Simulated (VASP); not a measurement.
A run of VASP 6.6.1:

INCAR

```
ALGO     = Normal         # electronic algorithm
EDIFF    = 1E-6           # SCF threshold, eV
ENCUT    = 520            # plane-wave cutoff, eV
GGA      = PE             # functional
ISIF     = 2              # what is computed and relaxed
ISMEAR   = 0              # smearing method
ISPIN    = 2              # spin polarisation
LASPH    = T              # aspherical terms in the spheres
LCHARG   = F              # write CHGCAR
LMAXMIX  = 4              # l up to which the mixer works
LORBIT   = 11             # projections on sites
LREAL    = F              # projectors in reciprocal space
LWAVE    = F              # write WAVECAR
MAGMOM   = 4.42 -4.42 0 0 # initial moments
NBANDS   = 31             # bands
NELM     = 150            # most SCF steps
PREC     = Accurate       # precision mode
SIGMA    = 0.05           # smearing width, eV
```

File KPOINTS:

```
k-points
0
Gamma
  8 8 8
```

Contents of POSCAR:

```
MnO
1.0
   -2.0676769983     -2.0676769983      4.2943327820
   -4.2943327820     -2.0676769983      2.0676769983
   -2.0676769983     -4.2943327820      2.0676769983
Mn O
2 2
Direct
    0.0000000000      0.0000000000      0.0000000000
    0.5000000000      0.5000000000      0.5000000000
    1.2500004055     -0.7499995945     -0.7499995945
    1.7499995945     -0.2500004055     -0.2500004055
```

Potentials or basis: VASP PAW PBE potentials, release 64 (Mn_pv, O).

Command:

```bash
$ cat potpaw_PBE.64/Mn_pv/POTCAR potpaw_PBE.64/O/POTCAR > POTCAR
$ mpirun -np 1 vasp_std > vasp.out
```

Hardware: 1 thread of AMD EPYC 9R45 96-Core Processor (Zen 5) (shared host).

Task: Estimate the wall time of this run.

Result: Wall time 3.1 min on 1 thread of AMD EPYC 9R45 96-Core Processor (Zen 5) (shared host), peak memory 0.31 GiB. Counts: scf iterations 14, k points 65.
